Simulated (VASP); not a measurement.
# Ga4As3P (Amm2) in VASP: relaxation of cell and atoms with PBE

Aim: the relaxation of cell and atoms of Ga4As3P with PBE.

Everything below comes from runs of VASP 6.6.1. Logs are shortened: lines on timing, memory, paths and dates and some standing lists are left out, and cuts for length are marked.

### 1 The cell of the first run

The structure is orthorhombic, space group Amm2 (No. 38). The conventional cell has a = 3.832 Å, b = 7.664 Å, c = 10.838 Å, α = 90.00°, β = 90.00°, γ = 90.00°. Within 3.1 Å of P (site symmetry mm2) lie 4 Ga at 2.35 Å. As (site symmetry m) has 4 Ga at 2.35 Å within 3.1 Å. Within 3.1 Å of As (site symmetry mm2) lie 4 Ga at 2.35 Å. Ga (site symmetry mm2) has 2 As at 2.35 Å and 2 P at 2.35 Å within 3.1 Å. Within 3.1 Å of Ga (site symmetry m) lie 1 P at 2.35 Å and 3 As at 2.35 Å. Ga (site symmetry mm2) has 4 As at 2.35 Å within 3.1 Å.

### 2 Relaxation of cell and atoms, PBE

Input file INCAR:

```
PREC = Accurate
ENCUT = 600
EDIFF = 1E-6
ISMEAR = -1
SIGMA = 0.02
LREAL = F
LASPH = T
NELM = 100
ALGO = Normal
ISIF = 3
LWAVE = F
LCHARG = F
GGA = PE
IBRION = 2
NSW = 80
EDIFFG = -0.005
```

Input file KPOINTS:

```
Automatic mesh
0
Gamma
  6 4 4
```

Input file POSCAR:

```
Ga4As3P
1.0
    3.8317776295      0.0000000000      0.0000000000
    0.0000000000      3.8317776295      5.4189518916
    0.0000000000     -3.8317776295      5.4189518916
P As Ga
1 3 4
Direct
    0.0000000000      0.0000000000      0.0000000000
    0.5000000000      0.0000000000      0.5000000000
    0.5000000000      0.5000000000      0.0000000000
    0.0000000000      0.5000000000      0.5000000000
    0.5000000000      0.8750000000      0.8750000000
    0.0000000000      0.8750000000      0.3750000000
    0.0000000000      0.3750000000      0.8750000000
    0.5000000000      0.3750000000      0.3750000000
```

Potentials or basis: VASP PAW PBE potentials, release 64 (P, As, Ga_d).

The run is started by

```
$ cat potpaw_PBE.64/P/POTCAR potpaw_PBE.64/As/POTCAR potpaw_PBE.64/Ga_d/POTCAR > POTCAR
$ mpirun -np 1 vasp_std > vasp.out
```

OUTCAR:

```text
PREC = Accurate
   ENCUT = 600
   EDIFF = 1E-6
   ISMEAR = -1
   LREAL = F
   LASPH = T
   NELM = 100
   ISIF = 3
   GGA = PE
   IBRION = 2
   NSW = 80
   EDIFFG = -0.005

 ion  position               nearest neighbor table
   1  0.000  0.000  0.000-   5 2.35   6 2.35   7 2.35   5 2.35
   2  0.500  0.000  0.500-   5 2.35   6 2.35   8 2.35   6 2.35
   3  0.500  0.500  0.000-   5 2.35   7 2.35   8 2.35   7 2.35
   4  0.000  0.500  0.500-   6 2.35   7 2.35   8 2.35   8 2.35
   5  0.500  0.875  0.875-   1 2.35   2 2.35   3 2.35   1 2.35
   6  0.000  0.875  0.375-   1 2.35   2 2.35   4 2.35   2 2.35
   7  0.000  0.375  0.875-   1 2.35   3 2.35   4 2.35   3 2.35
   8  0.500  0.375  0.375-   2 2.35   3 2.35   4 2.35   4 2.35

  LATTYP: Found a base centered orthorhombic cell.
 ALAT       =     7.6635552590
 B/A-ratio  =     1.4142135624
 C/A-ratio  =     0.5000000000

  Lattice vectors:

 A1 = (   0.0000000000,   3.8317776295,  -5.4189518916)
 A2 = (   0.0000000000,   3.8317776295,   5.4189518916)
 A3 = (   3.8317776295,   0.0000000000,   0.0000000000)

Analysis of symmetry for initial positions (statically):
=====================================================================
 Subroutine PRICEL returns:
 Original cell was already a primitive cell.

 Routine SETGRP: Setting up the symmetry group for a
 base centered orthorhombic supercell.

 Subroutine GETGRP returns: Found  4 space group operations
 (whereof  4 operations were pure point group operations)
 out of a pool of  8 trial point group operations.

The static configuration has the point symmetry C_2v.

Analysis of symmetry for dynamics (positions and initial velocities):
=====================================================================
 Subroutine PRICEL returns:
 Original cell was already a primitive cell.

 Routine SETGRP: Setting up the symmetry group for a
 base centered orthorhombic supercell.

 Subroutine GETGRP returns: Found  4 space group operations
 (whereof  4 operations were pure point group operations)
 out of a pool of  8 trial point group operations.

The dynamic configuration has the point symmetry C_2v.

 Subroutine INISYM returns: Found  4 space group operations
 (whereof  4 operations are pure point group operations),
 and found     1 'primitive' translations

----------------------------------------------------------------------------------------

                                     Primitive cell

  volume of cell :     159.1277

  direct lattice vectors                    reciprocal lattice vectors
     3.831777629  0.000000000  0.000000000     0.260975478  0.000000000  0.000000000
     0.000000000  3.831777629  5.418951892     0.000000000  0.130487739  0.092268765
     0.000000000 -3.831777629  5.418951892     0.000000000 -0.130487739  0.092268765

  length of vectors
     3.831777629  6.636833538  6.636833538     0.260975478  0.159814189  0.159814189

  position of ions in fractional coordinates (direct lattice)
     0.000000000  0.000000000  0.000000000
     0.500000000  0.000000000  0.500000000
     0.500000000  0.500000000  0.000000000
     0.000000000  0.500000000  0.500000000
     0.500000000  0.875000000  0.875000000
     0.000000000  0.875000000  0.375000000
     0.000000000  0.375000000  0.875000000
     0.500000000  0.375000000  0.375000000

  ion indices of the primitive-cell ions
   primitive index   ion index
                 1           1
                 2           2
                 3           3
                 4           4
                 5           5
                 6           6
                 7           7
                 8           8

----------------------------------------------------------------------------------------

 KPOINTS: Automatic mesh

Automatic generation of k-mesh.
 Grid dimensions read from file:
 generate k-points for:    6    4    4

 Generating k-lattice:

  Cartesian coordinates                     Fractional coordinates (reciprocal lattice)
     0.043495913  0.000000000  0.000000000     0.166666667  0.000000000  0.000000000
     0.000000000  0.032621935  0.023067191     0.000000000  0.250000000  0.000000000
     0.000000000 -0.032621935  0.023067191     0.000000000  0.000000000  0.250000000

  Length of vectors
     0.043495913  0.039953547  0.039953547

  Shift w.r.t. Gamma in fractional coordinates (k-lattice)
     0.000000000  0.000000000  0.000000000

 Subroutine IBZKPT returns following result:
 ===========================================

 Found     28 irreducible k-points:

 Following reciprocal coordinates:
            Coordinates               Weight
  0.000000  0.000000  0.000000      1.000000
  0.166667  0.000000  0.000000      2.000000
  0.333333  0.000000  0.000000      2.000000
  0.500000  0.000000  0.000000      1.000000
  0.000000  0.250000  0.000000      4.000000
  0.166667  0.250000  0.000000      8.000000
[... 16 lines left out ...]
  0.333333 -0.250000  0.250000      4.000000
  0.500000 -0.250000  0.250000      2.000000
 [... further k-points ...]
   k-points           NKPTS =     28   k-points in BZ     NKDIM =     28   number of bands    NBANDS=     43
   number of dos      NEDOS =    301   number of ions     NIONS =      8
   total plane-waves  NPLWV =  93312
   dimension x,y,z NGX =    32 NGY =   54 NGZ =   54
   dimension x,y,z NGXF=    64 NGYF=  108 NGZF=  108
   ions per type =               1   3   4
   NGX,Y,Z   is equivalent  to a cutoff of  13.88, 13.53, 13.53 a.u.
   NGXF,Y,Z  is equivalent  to a cutoff of  27.77, 27.05, 27.05 a.u.
 SYSTEM =  unknown system
   PREC   = accura    normal or accurate (medium, high low for compatibility)
   ISTART =      0    job   : 0-new  1-cont  2-samecut
   ICHARG =      2    charge: 1-file 2-atom 10-const
   ISPIN  =      1    spin polarized calculation?
   LNONCOLLINEAR =      F non collinear calculations
   LSORBIT =      F    spin-orbit coupling
   LASPH  =      T    aspherical Exc in radial PAW
   ENCUT  =  600.0 eV  44.10 Ry    6.64 a.u.   7.65 13.26 13.26*2*pi/ulx,y,z
   NELM   =    100;   NELMIN=  2; NELMDL= -5     # of ELM steps
   EDIFF  = 0.1E-05   stopping-criterion for ELM
   LREAL  =      F    real-space projection
   EDIFFG = -.5E-02   stopping-criterion for IOM
   NSW    =     80    number of steps for IOM
   IBRION =      2    ionic relax: 0-MD 1-quasi-New 2-CG
   NFREE  =      1    steps in history (QN), initial steepest desc. (CG)
   ISIF   =      3    stress and relaxation
   ISYM   =      2    0-nonsym 1-usesym 2-fastsym
   POTIM  = 0.5000    time-step for ionic-motion
   TEBEG  =    0.0;   TEEND  =   0.0 temperature during run
   PSTRESS=    0.0 pullay stress
   NELECT =      72.0000    total number of electrons
   NUPDOWN=      -1.0000    fix difference up-down
   EMIN   =  10.00;   EMAX   =-10.00  energy-range for DOS
   EFERMI =   0.00;   METHOD = LEGACY
   ISMEAR =    -1;   SIGMA  =   0.02  broadening in eV -4-tet -1-fermi 0-gaus
   EFERMI_NEDOS =   21; number of points for ismear=-14 and -15
   IALGO  =     38    algorithm
   IMIX   =      4    mixing-type and parameters
     AMIX     =   0.40;   BMIX     =  1.00
     AMIX_MAG =   1.60;   BMIX_MAG =  1.00
  volume/ion in A,a.u.               =      19.89       134.23
  Fermi-wavevector in a.u.,A,eV,Ry     =   1.256812  2.375031 21.491447  1.579577
  Thomas-Fermi vector in A             =   2.390502
   LORBIT       =      0    0 simple, 1 ext, 2 COOP (PROOUT), +10 PAW based schemes
   GGA     = PE    functional components
   LHFCALC =     F    Hartree Fock is set to
   AEXX    =    0.0000 exact exchange contribution
   IVDW    =     0    specifies the selected vdW correction
   LEPSILON=     F    determine dielectric tensor
   LRPA    =     F    only Hartree local field effects (RPA)
 conjugate gradient relaxation of ions
 non-spin polarized calculation
  energy-cutoff  :      600.00
  volume of cell :      159.13
 maximum number of plane-waves:      5401
 NGX is ok and might be reduce to    32
   NGX = 15   NGY = 27   NGZ = 27

--------------------------------------- Ionic step        1  -------------------------------------------

 number of electron      72.0000051 magnetization

 Free energy of the ion-electron system (eV)
  ---------------------------------------------------
  ext. energy  EPLUGINS =         0.00000000
  ---------------------------------------------------
  free energy    TOTEN  =       -32.91363962 eV

  energy without entropy =      -32.91363962  energy(sigma->0) =      -32.91363962

 E-fermi :   5.5682     XC(G=0): -10.1078

 val. band max:        5.1284278839   @ k =   0.0000   0.0000   0.0000
 cond. band min:       6.4172965754   @ k =   0.5000   0.5000   0.5000
 fundamental gap:      1.2888686916
 Fermi energy:         5.5682170512

 k-point     1 :       0.0000    0.0000    0.0000
  band No.  band energies     occupation
      1     -10.0275      2.00000
      2      -9.9922      2.00000
      3      -9.9372      2.00000
      4      -9.8635      2.00000
      5      -9.8588      2.00000
      6      -9.8560      2.00000
[... 1093 lines left out ...]
     42       8.6067      0.00000
     43       9.2555      0.00000

 [... further k-points ...]

------------------------ aborting loop because EDIFF is reached ----------------------------------------

  FORCE on cell =-STRESS in cart. coord.  units (eV):
  Direction    XX          YY          ZZ          XY          YZ          ZX
  --------------------------------------------------------------------------------------
  -------------------------------------------------------------------------------------
  Total       13.2436110     13.1024367     13.0358922      0.0000000      0.0000000      0.0000000
  in kB      133.3432730    131.9218598    131.2518569      0.0000000      0.0000000      0.0000000
  external PRESSURE =     132.1723299 kB  Pullay stress =       0.0000000 kB
[... 107 lines left out ...]
  FREE ENERGIE OF THE ION-ELECTRON SYSTEM (eV)
  ---------------------------------------------------
  free  energy   TOTEN  =       -33.8563160108 eV

  energy  without entropy=      -33.8563158125  energy(sigma->0) =      -33.85631591

[... ionic steps 4 to 9 ...]

--------------------------------------- Ionic step       10  -------------------------------------------

 number of electron      72.0000013 magnetization

------------------------ aborting loop because EDIFF is reached ----------------------------------------

  FORCE on cell =-STRESS in cart. coord.  units (eV):
  Direction    XX          YY          ZZ          XY          YZ          ZX
  --------------------------------------------------------------------------------------
  -------------------------------------------------------------------------------------
  Total        0.0833342      0.0392956      0.0624974      0.0000000      0.0000000      0.0000000
  in kB        0.7258541      0.3422706      0.5443625      0.0000000      0.0000000      0.0000000
  external PRESSURE =       0.5374957 kB  Pullay stress =       0.0000000 kB
[... 69 lines left out ...]
  energy  without entropy=      -33.8667261529  energy(sigma->0) =      -33.86672629

--------------------------------------- Ionic step       12  -------------------------------------------

 number of electron      72.0000013 magnetization

 Free energy of the ion-electron system (eV)
  ---------------------------------------------------
  ext. energy  EPLUGINS =         0.00000000
  ---------------------------------------------------
  free energy    TOTEN  =       -33.86672655 eV

  energy without entropy =      -33.86672628  energy(sigma->0) =      -33.86672641

 E-fermi :   3.9501     XC(G=0):  -9.4469

 val. band max:        3.7271149686   @ k =   0.0000   0.0000   0.0000
 cond. band min:       4.1608580377   @ k =   0.0000   0.0000   0.0000
 fundamental gap:      0.4337430692
 Fermi energy:         3.9500799773

 k-point     1 :       0.0000    0.0000    0.0000
  band No.  band energies     occupation
      1     -11.1260      2.00000
      2     -11.1042      2.00000
      3     -11.0563      2.00000
      4     -11.0555      2.00000
      5     -11.0193      2.00000
      6     -11.0109      2.00000
[... 1093 lines left out ...]
     42       6.9953      0.00000
     43       7.8811      0.00000

 [... further k-points ...]

------------------------ aborting loop because EDIFF is reached ----------------------------------------

  FORCE on cell =-STRESS in cart. coord.  units (eV):
  Direction    XX          YY          ZZ          XY          YZ          ZX
  --------------------------------------------------------------------------------------
  -------------------------------------------------------------------------------------
  Total        0.0076550     -0.0170069     -0.0077794      0.0000000      0.0000000      0.0000000
  in kB        0.0666650     -0.1481075     -0.0677480      0.0000000      0.0000000      0.0000000
  external PRESSURE =      -0.0497302 kB  Pullay stress =       0.0000000 kB
[... 23 lines left out ...]
  FREE ENERGIE OF THE ION-ELECTRON SYSTEM (eV)
  ---------------------------------------------------
  free  energy   TOTEN  =       -33.8667265463 eV

  energy  without entropy=      -33.8667262808  energy(sigma->0) =      -33.86672641

 reached required accuracy - stopping structural energy minimisation
```

Run time: 13 min. Hardware: 1 thread of Intel Xeon 6975P-C (Granite Rapids), shared host; peak memory 0.43 GiB.

What came out:

```
Free energy                           : -33.8667 eV
Relaxed volume                        : 23.00 Å³/atom
Relaxed cell                          : a = 4.024 Å, b = 6.962 Å, c = 6.962 Å, α = 70.59°, β = 90.00°, γ = 90.00°
Space group after relaxing (to 0.1 Å) : Amm2 (No. 38)
Energy gained by relaxing             : 119.1 meV/atom
Ionic steps                           : 12
Pressure after relaxing               : 0.0 GPa
Largest force after relaxing          : 0.003 eV/Å
Band gap on the k mesh                : 0.43 eV
```

Forces on the atoms (eV/Å):
```
P    0.000  0.000  0.002
As   0.000  0.000  0.003
As   0.000  0.000  0.003
As   0.000  0.000  0.003
Ga   0.000  0.000 -0.003
Ga   0.000 -0.001 -0.003
Ga   0.000  0.001 -0.003
Ga   0.000  0.000 -0.002
```

Step by step:
```tsv
step	energy change (eV)	largest force (eV/Å)	pressure (GPa)	volume (Å³)
1	0.0000	0.9213	13.22	159.13
2	-0.7168	0.0969	-4.28	199.99
3	-0.9427	0.2882	-0.13	184.44
4	-0.9507	0.1342	-0.04	184.15
5	-0.9529	0.0248	0.03	183.90
6	-0.9529	0.0248	0.05	183.89
7	-0.9531	0.0116	-0.09	184.09
8	-0.9531	0.0124	-0.02	184.06
9	-0.9531	0.0124	-0.05	184.07
10	-0.9531	0.0050	0.05	183.94
11	-0.9531	0.0057	-0.01	183.98
12	-0.9531	0.0033	0.00	183.97
```

Final structure:
```
CELL_PARAMETERS angstrom
4.02414 0.00000 0.00000
0.00000 4.02282 5.68230
0.00000 -4.02282 5.68230
ATOMIC_POSITIONS crystal
P 0.00000 0.00002 0.00002
As 0.50000 0.99971 0.50016
As 0.50000 0.50016 0.99971
As 0.00000 0.50015 0.50015
Ga 0.50000 0.87990 0.87990
Ga 0.00000 0.87801 0.36732
Ga 0.00000 0.36732 0.87801
Ga 0.50000 0.37472 0.37472
```

Levels at points of the mesh, in eV from the valence-band top:
| k point | band 33 | band 34 | band 35 | band 36 | band 37 | band 38 | band 39 | band 40 |
| --- | --- | --- | --- | --- | --- | --- | --- | --- |
| (0.00, 0.00, 0.00) | -0.97 | -0.03 | -0.01 | 0.00 | 0.43 | 0.98 | 0.98 | 1.54 |
| (0.50, 0.00, 0.00) | -3.19 | -3.10 | -1.33 | -1.05 | 2.56 | 2.80 | 4.38 | 4.40 |
| (0.00, 0.50, 0.00) | -0.83 | -0.78 | -0.53 | -0.52 | 1.29 | 1.54 | 2.09 | 2.32 |
| (0.50, 0.50, 0.00) | -2.16 | -1.98 | -1.86 | -1.82 | 2.02 | 2.18 | 2.32 | 2.36 |
| (0.00, 0.50, 0.50) | -1.50 | -1.50 | -1.21 | -1.05 | 1.84 | 2.10 | 2.58 | 2.80 |
| (0.50, 0.50, 0.50) | -1.25 | -1.10 | -1.09 | -0.97 | 0.96 | 1.00 | 1.41 | 1.68 |

Caveat: the volume moved by over 15 % at a fixed basis, so the end points are rough; semilocal functionals underestimate gaps, and a narrow one can read as zero.
